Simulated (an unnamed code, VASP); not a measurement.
# ZrS2: VASP beside the unnamed code

```
Zr S
1.0
     4.61308    0.00000    0.00000
    -2.30654    3.99504    0.00000
     0.00000    0.00000    3.74353
Zr S
1 2
Direct
  0.00000 0.00000 0.50000
  0.33333 0.66667 0.50000
  0.66667 0.33333 0.50000
```

Alike in both runs: functional PBE; k mesh 6 × 6 × 4; occupations gaussian, width 0.1 eV; no spin polarisation.

The unnamed code relaxed the structure, and its values are those at the end. VASP's run is a single point on that final structure, the one shown.

|  | VASP | unnamed code |
| --- | --- | --- |
| version | VASP 6.6.1 | unnamed code |
| potentials or method | VASP PAW PBE potentials, release 64 (Zr_sv, S), cutoff 500 eV | scalar-relativistic, plane waves, PAW |
| valence electrons in the cell | 24 | 24 |

|  | VASP | unnamed code | unnamed code less VASP |
| --- | --- | --- | --- |
| gap on the k mesh at the Fermi level (eV) | none | none | - |
| pressure (GPa) | -0.1 | 0.0 | +0.03 |

A gap of «none» marks a metal or a gap that the smearing closes. With one functional, cell and mesh, what is left measures potentials, basis and numerics.

The k mesh is coarse, so the values compare programs but aren't converged.

How long it took:

- unnamed code: 6.1 s of wall time on 1 thread of an AMD EPYC 9R14 (Zen 4), started by `dft run input.yaml --threads 1 --pin off --max-ram 2560MiB --backend cpu --events-out ev --progress --plain --runs-dir out`.

Each time is that of a single run on a shared host, so it is rough. The unnamed code's time covers its whole relaxation, of 6 steps. The unnamed code was a development build. These times show the scale of the cost.
